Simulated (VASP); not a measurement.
ScSi3C4, 8 atoms in the cell. The structure is cubic, space group P-43m (No. 215). The conventional cell has a = 4.546 Å, b = 4.546 Å, c = 4.546 Å, α = 90.00°, β = 90.00°, γ = 90.00°. Sc (site symmetry -43m) has 4 C at 2.13 Å within 2.8 Å. Within 2.5 Å of Si (site symmetry -42m) lie 4 C at 1.92 Å. Within 2.5 Å of C (site symmetry 3m) lie 3 Si at 1.92 Å and 1 Sc at 2.13 Å. The cell was generated, and may not be a known phase.

| Property | Result |
| --- | --- |
| Program | VASP 6.6.1 |
| Task | relaxation of cell and atoms |
| Functional | PBE |
| Potentials or basis | VASP PAW PBE potentials, release 64 (Sc_sv, Si, C) |
| Cutoff | 600 eV |
| k mesh | 8 × 8 × 8 |
| Occupations | gaussian, width 0.1 eV |
| Spin | no spin polarisation |
| Dipole correction | no |
| Further INCAR settings | ALGO = Normal; EDIFF = 1e-06; IBRION = 2; EDIFFG = -0.01; NSW = 100; ISIF = 3 |

Potentials or basis: VASP PAW PBE potentials, release 64 (Sc_sv, Si, C).

Run with:

```console
$ cat potpaw_PBE.64/Sc_sv/POTCAR potpaw_PBE.64/Si/POTCAR potpaw_PBE.64/C/POTCAR > POTCAR
$ mpirun -np 1 vasp_std > vasp.out
```

Hardware: 1 thread of Intel(R) Xeon(R) 6975P-C (Granite Rapids), with other jobs on the host.

How long does it take, and how much memory?

It took 56 s on 1 thread of Intel(R) Xeon(R) 6975P-C (Granite Rapids), on a shared host, peak memory 0.26 GiB. Counts: scf iterations 23, k points 35, ion steps 3.
